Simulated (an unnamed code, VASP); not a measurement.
## One calculation of SrTiO3, two programs

INCAR

```
SYSTEM = SrTiO3
PREC = Accurate
ENCUT = 520
EDIFF = 1E-8
ISMEAR = -1
SIGMA = 0.05
LREAL = .FALSE.
LASPH = .TRUE.
NELM = 80
ALGO = Normal
ISIF = 2
LWAVE = .FALSE.
LCHARG = .FALSE.
GGA = PS
LEFG = .TRUE.
NBANDS = 28
```

File KPOINTS:

```
regular mesh
0
G
  7 7 7
  0 0 0
```

File POSCAR:

```
SrTiO3
1.0
    3.9050000000      0.0195250000      0.0195250000
    0.0195250000      3.9050000000      0.0195250000
    0.0195250000      0.0195250000      3.9050000000
Sr Ti O
1 1 3
Direct
    0.0000000000      0.0000000000      0.0000000000
    0.5000000000      0.5000000000      0.5000000000
    0.0000000000      0.5000000000      0.5000000000
    0.5000000000      0.0000000000      0.5000000000
    0.5000000000      0.5000000000      0.0000000000
```

Input for the unnamed code:

```yaml
crystal:
  lattice:
    - [3.905, 0.019525, 0.019525]
    - [0.019525, 3.905, 0.019525]
    - [0.019525, 0.019525, 3.905]
  atoms:
    - { symbol: Sr, position: [0.0, 0.0, 0.0] }
    - { symbol: Ti, position: [0.5, 0.5, 0.5] }
    - { symbol: O, position: [0.0, 0.5, 0.5] }
    - { symbol: O, position: [0.5, 0.0, 0.5] }
    - { symbol: O, position: [0.5, 0.5, 0.0] }
kpoints:
  mp_grid: { grid: [7, 7, 7] }
scf:
  occupations: { method: fermi_dirac, width: 0.05 }
hamiltonian:
  xc: pbesol
  pseudopotentials: { kind: all_electron, datasets: crystal }
output:
  forces: true
  stress: true
  eigenvalues: true
  efg: { contact_densities: true }
```

Change from the starting cell: equal xy, yz and zx shear strains of +1 %, crystal datasets.

Alike in both runs: task electric field gradients; functional PBEsol; k mesh 7 × 7 × 7; occupations fermi-dirac, width 0.05 eV; no spin polarisation.

|  | VASP | unnamed code |
| --- | --- | --- |
| version | VASP 6.6.1 | unnamed code |
| potentials or method | VASP PAW PBE potentials, release 64 (Sr_sv, Ti_sv, O), cutoff 520 eV | all-electron PAW with datasets made for the crystal, scalar-relativistic |

The unnamed code gave:

| Quantity | Value |
| --- | --- |
| gap on the k mesh at the Fermi level (eV) | 1.87 |
| pressure (GPa) | -1.9 |
| traceless stress, the component that is largest in VASP (GPa) | -1.12 |
| size of Vzz on the site where it differs most (V/Å²) | 10.5 |

What did VASP give for the same quantities?

gap on the k mesh at the Fermi level (eV): 1.84; pressure (GPa): -1.3; traceless stress, the component that is largest in VASP (GPa): -1.12; size of Vzz on the site where it differs most (V/Å²): 9.7.

VASP's potentials were made for PBE, not for PBEsol. The unnamed code ran all-electron here, and VASP with PAW potentials.

Cost of the runs:

|  | unnamed code | VASP |
| --- | --- | --- |
| wall time | 12 s | not given |
| run on | 2 threads | 1 core |
| processor | Intel Xeon Platinum 8488C (Sapphire Rapids) | Intel Xeon Platinum 8275CL (Skylake/Cascade Lake) |
| launch command | `dft run input.yaml --threads 2 --pin off --max-ram 8192MiB --backend cpu --events-out ev --progress --plain --runs-dir out` | `mpirun -np 1 vasp_std > vasp.out` |

Each run was timed once on a host shared with other jobs, which can slow it. A run may also have computed things that aren't shown. The unnamed code was a development build. These times show the scale of the cost.
